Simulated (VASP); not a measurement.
PbSe2:

```
Pb Se
1.0
     2.01505    1.16339    5.71372
    -2.01505    1.16339    5.71372
     0.00000   -2.32678    5.71372
Pb Se
1 2
Direct
  0.00000 0.00000 0.00000
  0.23628 0.23628 0.23628
  0.76372 0.76372 0.76372
```

Base run:

| Quantity | Value |
| --- | --- |
| Program | VASP 6.6.1 |
| Functional | PBE |
| Potentials or basis | VASP PAW PBE potentials, release 64 (Pb_d, Se) |
| Cutoff | 500 eV |
| k mesh | 6 × 6 × 6 |
| Occupations | methfessel-paxton, width 0.2 eV |
| Spin | no spin polarisation |

Its results: band gap on the k mesh zero (bands 13 and 14 overlap by 0.62 eV); pressure 2.6 GPa.

Problem. The run is repeated on the same cell with these changes: functional from PBE to r2SCAN; cutoff from 500 eV to 550 eV; occupations from methfessel-paxton, width 0.2 eV to fermi-dirac, width 0.02 eV. What comes out?

Solution. Band gap on the k mesh zero (bands 13 and 14 overlap by 0.54 eV); pressure 1.1 GPa.

Caveats: semilocal functionals underestimate gaps, and a narrow one can read as zero; spin-orbit coupling is left out, which moves the levels of the heavy elements; the PAW data sets were made with another functional, which shifts forces and pressure a little (at least some runs).

Wall-clock times with 3 atoms in the input: PBE single point, 65 s; r2SCAN single point, 5.7 min. They ran on one MPI rank of Intel Xeon 8481C. Launch command: `mpirun -np 1 vasp_std > vasp.out`. Each time covers all that its run computed. The hosts were shared, so the times are rough.
